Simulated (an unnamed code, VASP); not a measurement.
## Two plane-wave programs on Si7IrC8

```xyz
16
Lattice="0.0000 4.3580 4.3580 4.3580 0.0000 4.3580 4.3580 4.3580 0.0000" Properties=species:S:1:pos:R:3 pbc="T T T"
Ir    0.0076    4.3572    4.3627
Si    6.5446    6.5364    8.7002
Si    6.5447    8.6950    6.5417
Si    4.3862    6.5363    6.5417
Si    8.7030    6.5363    6.5417
Si    6.5446    4.3778    6.5417
Si    6.5447    6.5364    4.3833
Si    4.3656    4.3574    4.3626
C     1.1506    1.1425    1.1477
C     3.2225    3.2141    1.1478
C     3.2226    1.1425    3.2197
C     5.4533    3.2697    3.2750
C     1.1507    3.2141    3.2196
C     3.2779    5.4451    3.2750
C     3.2779    3.2698    5.4504
C     5.4533    5.4450    5.4504
```

Alike in both runs: task single point; functional PBEsol; k mesh 3 × 3 × 3; occupations gaussian, width 0.05 eV; no spin polarisation.

```csv
,VASP,unnamed code
version,VASP 6.6.1,unnamed code
potentials or method,"VASP PAW PBE potentials, release 64 (Ir, Si, C)","scalar-relativistic, plane waves, PAW"
plane-wave cutoff (eV),520,420
valence electrons in the cell,69,77
```

VASP gave:

- gap on the k mesh at the Fermi level (eV): none
- pressure (GPa): 7.8
- rms of the force components (eV/Å): 0.005

Which values does the unnamed code return?

gap on the k mesh at the Fermi level (eV): none; pressure (GPa): 7.1; rms of the force components (eV/Å): 0.037.

VASP's potentials were made for PBE, not for PBEsol. Atom by atom the forces differ by 0.040 eV/Å (rms over components). A gap of «none» marks a metal or a gap that the smearing closes. VASP's potentials hold 69 valence electrons a cell and the unnamed code's 77, so a difference there can come from the potentials and not from the codes. The unnamed code's warnings: near symmetry operation missed by atoms.

The k mesh is coarse, so the values compare programs but aren't converged. Neither program's run includes spin-orbit coupling.

Run times:

- unnamed code: 2.3 s of wall time on 4 threads of an Intel Xeon 6975P-C (Granite Rapids), started by `dft run input.yaml --threads 4 --pin off --max-ram 8192MiB --backend cpu --events-out ev --progress --plain --runs-dir out`.

Each run was timed once on a shared host, so it is rough. A run may also have computed things that aren't shown. The unnamed code was a development build. These times show the scale of the cost.
